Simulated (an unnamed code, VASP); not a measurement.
PbF2 in VASP and in the unnamed code

```
Pb F
1.0
     0.00000    2.95700    2.94581
     2.94581    0.00000    2.94581
     2.94581    2.95700    0.00000
Pb F
1 2
Cartesian
  0.0000 0.0000 0.0000
  1.4729 1.4785 1.4729
  4.4187 4.4355 4.4187
```

Change from the starting cell: uniaxial_y strain +0.4%.

Alike in both runs: task single point; functional PBE; k mesh 8 × 8 × 8; occupations fermi-dirac, width 0.02 eV; no spin polarisation.

|  | VASP | unnamed code |
| --- | --- | --- |
| version | VASP 6.6.1 | unnamed code |
| potentials or method | VASP PAW PBE potentials, release 64 (Pb_d, F) | plane waves, PAW |
| plane-wave cutoff (eV) | 600 | 420 |
| valence electrons in the cell | 28 | 28 |

The unnamed code gave:

```
gap on the k mesh at the Fermi level (eV)                     : 4.41
pressure (GPa)                                                : 3.9
traceless stress, the component that is largest in VASP (GPa) : -0.13
```

Problem. Estimate VASP's values.

Solution. gap on the k mesh at the Fermi level (eV): 4.41; pressure (GPa): 3.6; traceless stress, the component that is largest in VASP (GPa): -0.13.

Spin-orbit coupling is off throughout.

Time and hardware:

|  | VASP | unnamed code |
| --- | --- | --- |
| wall time | not given | 1.1 s |
| run on | 1 core | 4 threads |
| processor | Intel Xeon 6975P-C (Granite Rapids) | Arm Neoverse V1 |
| launch command | `mpirun -np 1 vasp_std > vasp.out` | `dft run input.yaml --threads 4 --pin off --max-ram 5529MiB --backend cpu --events-out ev --progress --plain --runs-dir out` |

Each run was timed once on a host shared with other jobs, which can slow it. A time includes anything else that the run computed. The unnamed code was a development build.
